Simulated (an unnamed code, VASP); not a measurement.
**SnPb3S4 in VASP and in the unnamed code**

```
CELL_PARAMETERS angstrom
4.22224 -5.97146 0.00000
4.22224 5.97146 0.00000
0.00000 0.00000 4.22276
ATOMIC_POSITIONS crystal
Sn 0.00000 0.00000 0.50000
Pb 0.00000 0.50000 0.00000
Pb 0.50000 0.50000 0.50000
Pb 0.50000 0.00000 0.00000
S 0.75535 0.75535 0.00000
S 0.75272 0.24728 0.50000
S 0.24728 0.75272 0.50000
S 0.24466 0.24466 0.00000
```

Alike in both runs: task single point; functional LDA; k mesh 6 × 6 × 10; occupations gaussian, width 0.1 eV; no spin polarisation.

```csv
,VASP,unnamed code
version,VASP 6.6.1,unnamed code
potentials or method,"VASP PAW LDA potentials, release 64 (Sn_d, Pb_d, S)","scalar-relativistic, plane waves, PAW"
plane-wave cutoff (eV),520,420
valence electrons in the cell,80,80
```

|  | VASP | unnamed code | unnamed code less VASP |
| --- | --- | --- | --- |
| gap on the k mesh at the Fermi level (eV) | none | none | - |
| pressure (GPa) | -4.5 | -4.5 | -0.03 |
| rms of the force components (eV/Å) | 0.004 | 0.004 | +0.0006 |

LDA's correlation is that of Perdew and Zunger in VASP and of Perdew and Wang (1992) in the unnamed code. Atom by atom the forces differ by 0.001 eV/Å (rms over components). A gap of «none» marks a metal or a gap that the smearing closes.

Neither program's run includes spin-orbit coupling.

Cost of the runs:

|  | VASP | unnamed code |
| --- | --- | --- |
| wall time | not given | 43 s |
| run on | 1 core | 4 threads |
| processor | AMD EPYC 7R13 | Intel Xeon Platinum 8488C (Sapphire Rapids) |
| launch command | `mpirun -np 1 vasp_std > vasp.out` | `dft run input.yaml --threads 4 --pin off --max-ram 8192MiB --backend cpu --events-out ev --progress --plain --runs-dir out` |

Each run was timed once on a shared host, so it is rough. A time includes anything else that the run computed. The unnamed code was a development build.
